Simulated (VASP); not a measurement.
**LiBr: electric field gradients with r2SCAN+D3(BJ)**

Crystal: LiBr.

```
Br Li
1.0
     0.00000    2.63590    2.63590
     2.63590    0.00000    2.63590
     2.63590    2.63590    0.00000
Br Li
1 1
Direct
  0.50000 0.50000 0.50000
  0.00000 0.00000 0.00000
```

| Quantity | Value |
| --- | --- |
| Program | VASP 6.6.1 |
| Task | electric field gradients |
| Functional | r2SCAN |
| Dispersion | D3(BJ) |
| Potentials or basis | VASP PAW PBE potentials, release 64 (Br, Li_sv) |
| Cutoff | 720 eV |
| k mesh | 8 × 8 × 8 |
| Occupations | fermi-dirac, width 0.05 eV |
| Spin | no spin polarisation |
| Dipole correction | no |
| Further INCAR settings | ALGO = Normal; EDIFF = 1e-08; NBANDS = 12 |

```
Pressure                                : 2.7 GPa
Band gap on the k mesh                  : 6.47 eV (least direct gap 6.58 eV)
Largest electric field gradient by atom : under 0.05 V/Å² on every atom
Dispersion energy per atom              : -0.128 eV
```

Levels at points of the mesh, in eV from the valence-band top:
```tsv
k point	band 2	band 3	band 4	band 5	band 6	band 7	band 8	band 9
(0.00, 0.00, 0.00)	-14.40	0.00	0.00	0.00	6.58	11.29	11.29	11.29
(0.50, 0.00, 0.00)	-13.73	-3.48	-0.35	-0.35	6.47	8.89	8.89	14.44
(0.50, 0.50, 0.00)	-13.44	-3.55	-1.43	-1.43	7.31	7.51	13.92	14.59
```

Wall time 2.9 min on 1 thread of AMD EPYC 7R43 64-Core Processor (Zen 3) (shared host), peak memory 0.19 GiB.

Caveat: the PAW data sets were made with another functional, which shifts forces and pressure a little. A k mesh can miss the band edges.
